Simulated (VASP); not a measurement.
Set up this calculation in VASP 6.6.1, as the native input.

```yaml
Task: single point
Functional: PBE
Potentials_or_basis: VASP PAW PBE potentials, release 64 (Ga_d, O)
Cutoff: 600 eV
k_mesh: 1 × 1 × 1, shifted
Occupations: gaussian, width 0.01 eV
Spin: no spin polarisation
Dipole_correction: no
Further_INCAR_settings: ALGO = Normal; EDIFF = 1e-06; NBANDS = 153
```

The structure of Ga2O3 lies in POSCAR:

```
Ga2O3
1.0
    0.0000000000      9.2496621800      0.0000000000
   -1.3977182400      0.0000000000      5.7085775500
    6.2279771500     -1.5416103600      0.0067278600
Ga O
12 18
Direct
    0.1138291581      0.6857433733      0.6830688055
    0.2195041753      0.3142566267      0.3169311945
    0.3034886814      0.2051950762      0.8200895900
    0.0298446520      0.7948049238      0.1799104100
    0.4471624914      0.6857433733      0.6830688055
    0.5528375086      0.3142566267      0.3169311945
    0.6368220147      0.2051950762      0.8200895900
    0.3631779853      0.7948049238      0.1799104100
    0.7804958247      0.6857433733      0.6830688055
    0.8861708419      0.3142566267      0.3169311945
    0.9701553480      0.2051950762      0.8200895900
    0.6965113186      0.7948049238      0.1799104100
    0.1678719778      0.7433710484      0.0080836164
    0.1654613555      0.2566289516      0.9919163836
    0.2754907459      0.4357690604      0.6527316124
    0.0578425874      0.5642309396      0.3472683876
    0.0545240017      0.1093478874      0.3271023827
    0.2788093317      0.8906521126      0.6728976173
    0.5012053112      0.7433710484      0.0080836164
    0.4987946888      0.2566289516      0.9919163836
    0.6088240792      0.4357690604      0.6527316124
    0.3911759208      0.5642309396      0.3472683876
    0.3878573350      0.1093478874      0.3271023827
    0.6121426650      0.8906521126      0.6728976173
    0.8345386445      0.7433710484      0.0080836164
    0.8321280222      0.2566289516      0.9919163836
    0.9421574126      0.4357690604      0.6527316124
    0.7245092541      0.5642309396      0.3472683876
    0.7211906683      0.1093478874      0.3271023827
    0.9454759983      0.8906521126      0.6728976173
```

One way to write it, as run:

INCAR

```
SYSTEM = Ga2O3
  PREC = Accurate
  ENCUT = 600
  EDIFF = 1E-6
  ISMEAR = 0
  SIGMA = 0.01
  LREAL = .FALSE.
  LASPH = .TRUE.
  NELM = 120
  ALGO = Normal
  ISIF = 2
  LWAVE = .FALSE.
  LCHARG = .FALSE.
  GGA = PE
  NBANDS = 153
  GGA_COMPAT = .FALSE.
```

KPOINTS

```
Automatic mesh
0
Gamma
  1 1 1
  0.25 0.25 0.25
```

Potentials or basis: VASP PAW PBE potentials, release 64 (Ga_d, O).

The run is started by

```sh
$ cat potpaw_PBE.64/Ga_d/POTCAR potpaw_PBE.64/O/POTCAR > POTCAR
$ mpirun -np 1 vasp_std > vasp.out
```

It gave:

The pressure is 0.5 GPa. The largest force is 0.029 eV/Å.

Caveat: the k points lie up to 1.10 Å⁻¹ apart, too coarse for converged energies, forces and pressures.

Wall time 3 min on 1 thread of Intel Xeon 8481C, with other jobs on the host, peak memory 0.49 GiB.
